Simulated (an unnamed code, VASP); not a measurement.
# Ta3Al2N5: VASP beside the unnamed code

File INCAR:

```
SYSTEM = Ta3Al2N5
  PREC = Accurate
  ENCUT = 520
  EDIFF = 1E-6
  ISMEAR = 0
  SIGMA = 0.1
  LREAL = .False.
  LASPH = .True.
  NELM = 60
  ALGO = Normal
  ISIF = 2
  LWAVE = .False.
  LCHARG = .True.
  GGA = PE
  LELF = .True.
  LVHAR = .True.
  NBANDS = 43
```

KPOINTS

```
Automatic mesh
0
Gamma
  8 8 8
  0 0 0
```

File POSCAR:

```
Ta3Al2N5
1.0
   -1.6750764000      1.6750764000     11.8445787800
    1.6750764000     -1.6750764000     11.8445787800
    1.6750764000      1.6750764000    -11.8445787800
Ta Al N
3 2 5
Direct
    0.1000000000      0.1000000000      0.0000000000
    0.9000000000      0.9000000000      0.0000000000
    0.5000000000      0.5000000000      0.0000000000
    0.7000000000      0.7000000000      0.0000000000
    0.3000000000      0.3000000000      0.0000000000
    0.0000000000      0.0000000000      0.0000000000
    0.6000000000      0.6000000000      0.0000000000
    0.2000000000      0.2000000000      0.0000000000
    0.8000000000      0.8000000000      0.0000000000
    0.4000000000      0.4000000000      0.0000000000
```

Input for the unnamed code:

```yaml
crystal:
  lattice:
    - [-1.6750764, 1.6750764, 11.84457878]
    - [1.6750764, -1.6750764, 11.84457878]
    - [1.6750764, 1.6750764, -11.84457878]
  atoms:
    - { symbol: Ta, position: [0.1, 0.1, 0.0] }
    - { symbol: Ta, position: [0.9, 0.9, 0.0] }
    - { symbol: Ta, position: [0.5, 0.5, 0.0] }
    - { symbol: Al, position: [0.7, 0.7, 0.0] }
    - { symbol: Al, position: [0.3, 0.3, 0.0] }
    - { symbol: "N", position: [0.0, 0.0, 0.0] }
    - { symbol: "N", position: [0.6, 0.6, 0.0] }
    - { symbol: "N", position: [0.2, 0.2, 0.0] }
    - { symbol: "N", position: [0.8, 0.8, 0.0] }
    - { symbol: "N", position: [0.4, 0.4, 0.0] }
basis:
  ecutwfc: 420
kpoints:
  mp_grid: { grid: [8, 8, 8] }
hamiltonian:
  xc: pbe
scf:
  occupations: { method: gaussian, width: 0.1 }
  lower_state_search: "off"
output:
  forces: true
  stress: true
  eigenvalues: true
```

Alike in both runs: task single point; functional PBE; k mesh 8 × 8 × 8; occupations gaussian, width 0.1 eV; no spin polarisation.

|  | VASP | unnamed code |
| --- | --- | --- |
| version | VASP 6.6.1 | unnamed code |
| potentials or method | VASP PAW PBE potentials, release 64 (Ta_pv, Al, N) | scalar-relativistic, plane waves, PAW |
| plane-wave cutoff (eV) | 520 | 420 |
| valence electrons in the cell | 64 | 70 |

|  | VASP | unnamed code | unnamed code less VASP |
| --- | --- | --- | --- |
| gap on the k mesh at the Fermi level (eV) | none | none | - |
| rms of the force components (eV/Å) | 0.377 | 0.377 | +0.0005 |

Atom by atom the forces differ by 0.004 eV/Å (rms over components). A gap of «none» marks a metal or a gap that the smearing closes. With one functional, cell and mesh, what is left measures potentials, basis and numerics. VASP's potentials hold 64 valence electrons a cell and the unnamed code's 70, so a difference there can come from the potentials and not from the codes.

Spin-orbit coupling is off throughout.

Run times:

- unnamed code: 5 s of wall time on 4 threads of an Arm Neoverse V1, started by `dft run input.yaml --threads 4 --pin off --max-ram 8192MiB --backend cpu --events-out ev --progress --plain --runs-dir out`.

Each time is that of a single run on a host shared with other jobs, which can slow it. A time includes anything else that the run computed. The unnamed code was a development build. These times show the scale of the cost.
